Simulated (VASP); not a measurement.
# Zn (P6_3/mmc) in VASP: notebook, part 2 of 2

VASP 6.6.1. Earlier steps stand in the parts before.

## (3) Single point, r2SCAN (15.52 Å³/atom)

This run uses another cell than the first one, of 15.52 Å³/atom.

POSCAR reads:

```
Zn
1.0
    2.6867755607      0.0000000000      0.0000000000
   -1.3433877803      2.3268158898      0.0000000000
    0.0000000000      0.0000000000      4.9646385550
Zn
2
Direct
    0.3333333333      0.6666666667      0.2500000000
    0.6666666667      0.3333333333      0.7500000000
```

INCAR.step1 reads:

```
PREC     = Accurate       # precision mode
ENCUT    = 520            # plane-wave cutoff, eV
ISMEAR   = -1             # smearing method
SIGMA    = 0.1            # smearing width, eV
LREAL    = False          # projectors in reciprocal space
LASPH    = True           # aspherical terms in the spheres
NELM     = 100            # most SCF steps
NBANDS   = 19             # bands
GGA      = PE             # functional
ALGO     = Normal         # electronic algorithm
EDIFF    = 1E-4           # SCF threshold, eV
LWAVE    = True           # write WAVECAR
LCHARG   = False          # write CHGCAR
```

INCAR.step2 reads:

```
PREC     = Accurate       # precision mode
ENCUT    = 520            # plane-wave cutoff, eV
EDIFF    = 1E-6           # SCF threshold, eV
ISMEAR   = -1             # smearing method
SIGMA    = 0.1            # smearing width, eV
LREAL    = False          # projectors in reciprocal space
LASPH    = True           # aspherical terms in the spheres
NELM     = 100            # most SCF steps
ALGO     = Normal         # electronic algorithm
ISIF     = 2              # what is computed and relaxed
LWAVE    = False          # write WAVECAR
LCHARG   = False          # write CHGCAR
METAGGA  = R2SCAN         # meta-GGA
LMIXTAU  = True         
NBANDS   = 19             # bands
ISTART   = 1
```

KPOINTS reads:

```
regular mesh
0
Gamma
  23 23 11
```

Potentials or basis: VASP PAW PBE potentials, release 64 (Zn).

On the command line:

```sh
$ cat potpaw_PBE.64/Zn/POTCAR > POTCAR
$ cp INCAR.step1 INCAR
$ mpirun -np 1 vasp_std > vasp.out
$ cp INCAR.step2 INCAR
$ mpirun -np 1 vasp_std > vasp.out
```

OUTCAR:

```text
PREC = Accurate
   ENCUT = 520
   EDIFF = 1E-6
   ISMEAR = -1
   LREAL = False
   LASPH = True
   NELM = 100
   ISIF = 2
   METAGGA = R2SCAN
   ISTART = 1

 ion  position               nearest neighbor table
   1  0.333  0.667  0.250-   2 2.93   2 2.93   2 2.93   2 2.93   2 2.93   2 2.93
   2  0.667  0.333  0.750-   1 2.93   1 2.93   1 2.93   1 2.93   1 2.93   1 2.93

  LATTYP: Found a hexagonal cell.
 ALAT       =     2.6867755607
 C/A-ratio  =     1.8478054615

  Lattice vectors:

 A1 = (   2.6867755607,   0.0000000000,   0.0000000000)
 A2 = (  -1.3433877803,   2.3268158898,   0.0000000000)
 A3 = (   0.0000000000,   0.0000000000,   4.9646385550)

Analysis of symmetry for initial positions (statically):
=====================================================================
 Subroutine PRICEL returns:
 Original cell was already a primitive cell.

 Routine SETGRP: Setting up the symmetry group for a
 hexagonal supercell.

 Subroutine GETGRP returns: Found 24 space group operations
 (whereof 12 operations were pure point group operations)
 out of a pool of 24 trial point group operations.

The static configuration has the point symmetry D_3d.
 The point group associated with its full space group is D_6h.

Analysis of symmetry for dynamics (positions and initial velocities):
=====================================================================
 Subroutine PRICEL returns:
 Original cell was already a primitive cell.

 Routine SETGRP: Setting up the symmetry group for a
 hexagonal supercell.

 Subroutine GETGRP returns: Found 24 space group operations
 (whereof 12 operations were pure point group operations)
 out of a pool of 24 trial point group operations.

The dynamic configuration has the point symmetry D_3d.
 The point group associated with its full space group is D_6h.
[... 111 lines left out ...]
   NUPDOWN=      -1.0000    fix difference up-down
   EMIN   =  10.00;   EMAX   =-10.00  energy-range for DOS
   EFERMI =   0.00;   METHOD = LEGACY
   ISMEAR =    -1;   SIGMA  =   0.10  broadening in eV -4-tet -1-fermi 0-gaus
   EFERMI_NEDOS =   21; number of points for ismear=-14 and -15
   IALGO  =     38    algorithm
   IMIX   =      4    mixing-type and parameters
     AMIX     =   0.40;   BMIX     =  1.00
     AMIX_MAG =   1.60;   BMIX_MAG =  1.00
  volume/ion in A,a.u.               =      15.52       104.72
  Fermi-wavevector in a.u.,A,eV,Ry     =   1.502628  2.839556 30.720483  2.257892
  Thomas-Fermi vector in A             =   2.613844
   LORBIT       =      0    0 simple, 1 ext, 2 COOP (PROOUT), +10 PAW based schemes
   METAGGA = R2SCAN    functional components
   LHFCALC =     F    Hartree Fock is set to
   AEXX    =    0.0000 exact exchange contribution
   IVDW    =     0    specifies the selected vdW correction
   LEPSILON=     F    determine dielectric tensor
   LRPA    =     F    only Hartree local field effects (RPA)
 non-spin polarized calculation
  energy-cutoff  :      520.00
  volume of cell :       31.04
 maximum number of plane-waves:       855
 NGX is ok and might be reduce to    20

 number of electron      24.0000002 magnetization

 Free energy of the ion-electron system (eV)
  ---------------------------------------------------
  ext. energy  EPLUGINS =         0.00000000
  ---------------------------------------------------
  free energy    TOTEN  =       -17.76171569 eV

  energy without entropy =      -17.74692611  energy(sigma->0) =      -17.75432090

 E-fermi :   2.8654     XC(G=0): -12.5105

 val. band max:        2.8599411851   @ k =   0.3913  -0.0000   0.0000
 cond. band min:       2.8662629424   @ k =   0.2609   0.0870   0.0000
 fundamental gap:      0.0063217573
 Fermi energy:         2.8653883191

 k-point     1 :       0.0000    0.0000    0.0000
  band No.  band energies     occupation
      1      -7.8584      2.00000
      2      -6.0262      2.00000
      3      -5.3224      2.00000
      4      -5.0962      2.00000
      5      -5.0961      2.00000
      6      -5.0460      2.00000
[... 505 lines left out ...]
      6      -4.9401      2.00000
[... 11 lines left out ...]
     18      21.2376      0.00000
     19      22.1553      0.00000

 [... further k-points ...]

------------------------ aborting loop because EDIFF is reached ----------------------------------------

  FORCE on cell =-STRESS in cart. coord.  units (eV):
  Direction    XX          YY          ZZ          XY          YZ          ZX
  --------------------------------------------------------------------------------------
  -------------------------------------------------------------------------------------
  Total       -1.2371226     -1.2371226     -0.7174755     -0.0000000     -0.0000000      0.0000000
  in kB      -63.8619655    -63.8619655    -37.0370671     -0.0000000     -0.0000000      0.0000000
  external PRESSURE =     -54.9203327 kB  Pullay stress =       0.0000000 kB

 VOLUME and BASIS-vectors are now :
 -----------------------------------------------------------------------------
  energy-cutoff  :      520.00
  volume of cell :       31.04
      direct lattice vectors                 reciprocal lattice vectors
     2.686775561  0.000000000  0.000000000     0.372193351  0.214885932  0.000000000
    -1.343387780  2.326815890  0.000000000     0.000000000  0.429771863  0.000000000
     0.000000000  0.000000000  4.964638555     0.000000000  0.000000000  0.201424533

 POSITION                                       TOTAL-FORCE (eV/Angst)
 -----------------------------------------------------------------------------------
     -0.00000      1.55121      1.24116         0.000000     -0.000000      0.000000
      1.34339      0.77561      3.72348        -0.000000      0.000000      0.000000
 -----------------------------------------------------------------------------------
    total drift:                                0.000000     -0.000000      0.000000

  FREE ENERGIE OF THE ION-ELECTRON SYSTEM (eV)
  ---------------------------------------------------
  free  energy   TOTEN  =       -17.7617156853 eV

  energy  without entropy=      -17.7469261078  energy(sigma->0) =      -17.75432090
```

Run time: 5.2 min. Hardware: 1 thread of Intel Xeon 6975P-C (Granite Rapids), shared host; peak memory 0.27 GiB.

What came out:

- Free energy: -17.7617 eV
- Pressure: -5.5 GPa
- Band gap on the k mesh: zero (bands 12 and 13 overlap by 4.73 eV)

Caveat: the cell stands under tension; the PAW data sets were made with another functional, which shifts forces and pressure a little.

## (4) Single point, r2SCAN (16.09 Å³/atom)

This run uses another cell than the first one, of 16.09 Å³/atom.

POSCAR reads:

```
Zn
1.0
    2.7195443458      0.0000000000      0.0000000000
   -1.3597721729      2.3551944902      0.0000000000
    0.0000000000      0.0000000000      5.0251888951
Zn
2
Direct
    0.3333333333      0.6666666667      0.2500000000
    0.6666666667      0.3333333333      0.7500000000
```

INCAR.step1 reads:

```
SYSTEM = Zn
ALGO = Normal
EDIFF = 1E-4
ENCUT = 520
GGA = PE
ISMEAR = -1
LASPH = .TRUE.
LCHARG = .FALSE.
LREAL = .FALSE.
LWAVE = .TRUE.
NBANDS = 19
NELM = 100
PREC = Accurate
SIGMA = 0.1
```

INCAR.step2 reads:

```
SYSTEM = Zn
ALGO = Normal
EDIFF = 1E-7
ENCUT = 520
ISIF = 2
ISMEAR = -1
ISTART = 1
LASPH = .TRUE.
LCHARG = .FALSE.
LMIXTAU = .TRUE.
LREAL = .FALSE.
LWAVE = .FALSE.
METAGGA = R2SCAN
NBANDS = 19
NELM = 100
PREC = Accurate
SIGMA = 0.1
```

KPOINTS reads:

```
k-points
0
G
  23 23 11
  0 0 0
```

Potentials or basis: VASP PAW PBE potentials, release 64 (Zn).

On the command line:

```sh
$ cat potpaw_PBE.64/Zn/POTCAR > POTCAR
$ cp INCAR.step1 INCAR
$ mpirun -np 1 vasp_std > vasp.out
$ cp INCAR.step2 INCAR
$ mpirun -np 1 vasp_std > vasp.out
```

OUTCAR:

```text
SYSTEM = Zn
   EDIFF = 1E-7
   ENCUT = 520
   ISIF = 2
   ISMEAR = -1
   ISTART = 1
   LASPH = .TRUE.
   LREAL = .FALSE.
   METAGGA = R2SCAN
   NELM = 100
   PREC = Accurate

 ion  position               nearest neighbor table
   1  0.333  0.667  0.250-   2 2.96   2 2.96   2 2.96   2 2.96   2 2.96   2 2.96
   2  0.667  0.333  0.750-   1 2.96   1 2.96   1 2.96   1 2.96   1 2.96   1 2.96

  LATTYP: Found a hexagonal cell.
 ALAT       =     2.7195443458
 C/A-ratio  =     1.8478054616

  Lattice vectors:

 A1 = (   2.7195443458,   0.0000000000,   0.0000000000)
 A2 = (  -1.3597721729,   2.3551944902,   0.0000000000)
 A3 = (   0.0000000000,   0.0000000000,   5.0251888951)

Analysis of symmetry for initial positions (statically):
=====================================================================
 Subroutine PRICEL returns:
 Original cell was already a primitive cell.

 Routine SETGRP: Setting up the symmetry group for a
 hexagonal supercell.

 Subroutine GETGRP returns: Found 24 space group operations
 (whereof 12 operations were pure point group operations)
 out of a pool of 24 trial point group operations.

The static configuration has the point symmetry D_3d.
[... 160 lines left out ...]
  energy without entropy =      -17.69846823  energy(sigma->0) =      -17.70634933

 E-fermi :   2.6265     XC(G=0): -12.2926

 val. band max:        2.6241109990   @ k =   0.1739   0.1304   0.0909
 cond. band min:       2.6329727885   @ k =   0.3478   0.2609   0.4545
 fundamental gap:      0.0088617895
 Fermi energy:         2.6265366875

 k-point     1 :       0.0000    0.0000    0.0000
  band No.  band energies     occupation
      1      -7.8142      2.00000
      2      -6.1159      2.00000
      3      -5.4672      2.00000
      4      -5.2556      2.00000
      5      -5.2555      2.00000
      6      -5.2091      2.00000
[... 505 lines left out ...]
      6      -5.1091      2.00000
[... 11 lines left out ...]
     18      20.5123      0.00000
     19      21.5078      0.00000

 [... further k-points ...]

------------------------ aborting loop because EDIFF is reached ----------------------------------------

  FORCE on cell =-STRESS in cart. coord.  units (eV):
  Direction    XX          YY          ZZ          XY          YZ          ZX
  --------------------------------------------------------------------------------------
  -------------------------------------------------------------------------------------
  Total       -1.7350429     -1.7350429     -1.0026652      0.0000000     -0.0000000      0.0000000
  in kB      -86.3665332    -86.3665332    -49.9104165      0.0000000     -0.0000000      0.0000000
  external PRESSURE =     -74.2144943 kB  Pullay stress =       0.0000000 kB

 VOLUME and BASIS-vectors are now :
 -----------------------------------------------------------------------------
  energy-cutoff  :      520.00
  volume of cell :       32.19
      direct lattice vectors                 reciprocal lattice vectors
     2.719544346  0.000000000  0.000000000     0.367708657  0.212296692  0.000000000
    -1.359772173  2.355194490  0.000000000     0.000000000  0.424593385  0.000000000
     0.000000000  0.000000000  5.025188895     0.000000000  0.000000000  0.198997495

 POSITION                                       TOTAL-FORCE (eV/Angst)
 -----------------------------------------------------------------------------------
     -0.00000      1.57013      1.25630         0.000000     -0.000000      0.000000
      1.35977      0.78506      3.76889        -0.000000      0.000000      0.000000
 -----------------------------------------------------------------------------------
    total drift:                               -0.000000      0.000000      0.000000

  FREE ENERGIE OF THE ION-ELECTRON SYSTEM (eV)
  ---------------------------------------------------
  free  energy   TOTEN  =       -17.7142304443 eV

  energy  without entropy=      -17.6984682250  energy(sigma->0) =      -17.70634933
```

OUTCAR.step1:

```text
SYSTEM = Zn
   EDIFF = 1E-4
   ENCUT = 520
   GGA = PE
   ISMEAR = -1
   LASPH = .TRUE.
   LREAL = .FALSE.
[... 750 lines left out ...]
     -0.00000      1.57013      1.25630        -0.000000     -0.000000      0.000000
      1.35977      0.78506      3.76889         0.000000      0.000000      0.000000
 -----------------------------------------------------------------------------------
    total drift:                               -0.000000      0.000000      0.000000

  FREE ENERGIE OF THE ION-ELECTRON SYSTEM (eV)
  ---------------------------------------------------
  free  energy   TOTEN  =        -2.1984595020 eV

  energy  without entropy=       -2.1810143914  energy(sigma->0) =       -2.18973695
```

OSZICAR.step1:

```text
N       E                     dE             d eps       ncg     rms          rms(c)
DAV:   1     0.113568573058E+03    0.11357E+03   -0.12344E+04 13216   0.195E+03
DAV:   2     0.282429884772E+01   -0.11074E+03   -0.10713E+03 12858   0.295E+02
DAV:   3    -0.234615695206E+01   -0.51705E+01   -0.51494E+01 14269   0.697E+01
DAV:   4    -0.237829908242E+01   -0.32142E-01   -0.32134E-01 13996   0.574E+00
DAV:   5    -0.237834299384E+01   -0.43911E-04   -0.43911E-04 13874   0.192E-01    0.349E+00
DAV:   6    -0.220888123960E+01    0.16946E+00   -0.69665E-01 14178   0.171E+01    0.272E+00
DAV:   7    -0.220199299491E+01    0.68882E-02   -0.23184E-02 15599   0.249E+00    0.142E+00
DAV:   8    -0.219844179785E+01    0.35512E-02   -0.18163E-03 17037   0.610E-01    0.464E-02
DAV:   9    -0.219845950200E+01   -0.17704E-04   -0.18781E-04 10490   0.174E-01
   1 F= -.21984595E+01 E0= -.21897369E+01  d E =-.174451E-01
```

It took 6.3 min on 1 thread of Intel Xeon 6975P-C (Granite Rapids), shared host; peak memory 0.27 GiB.

What came out:

- Free energy: -17.7142 eV
- Pressure: -7.4 GPa
- Band gap on the k mesh: zero (bands 12 and 13 overlap by 4.73 eV)

Stress tensor (GPa, compression positive):
```
-8.64  0.00  0.00
 0.00 -8.64  0.00
 0.00  0.00 -4.99
```

Caveat: the cell stands under tension; the PAW data sets were made with another functional, which shifts forces and pressure a little.

## (5) The runs side by side

```tsv
cell	gap on the mesh (eV)	pressure (GPa)
a = 2.653, b = 2.653, c = 4.903 Å, angles 90.0, 90.0, 120.0°, 2 atoms	none	-2.9
a = 2.687, b = 2.687, c = 4.965 Å, angles 90.0, 90.0, 120.0°, 2 atoms	none	-5.5
a = 2.720, b = 2.720, c = 5.025 Å, angles 90.0, 90.0, 120.0°, 2 atoms	none	-7.4
```

Alike in all rows: task single point; level r2SCAN; potentials or basis VASP PAW PBE potentials, release 64 (Zn); no spin polarisation; k mesh 23 × 23 × 11; cutoff (eV) 520; smearing fermi-dirac 0.1 eV.

Caveats: the PAW data sets were made with another functional, which shifts forces and pressure a little; the cell stands under tension (at least some runs).

Total energies depend on the potentials used, so only differences within one code and one set of settings carry meaning.

The gap in the log of VASP goes by the Fermi energy; the results here count the filled bands.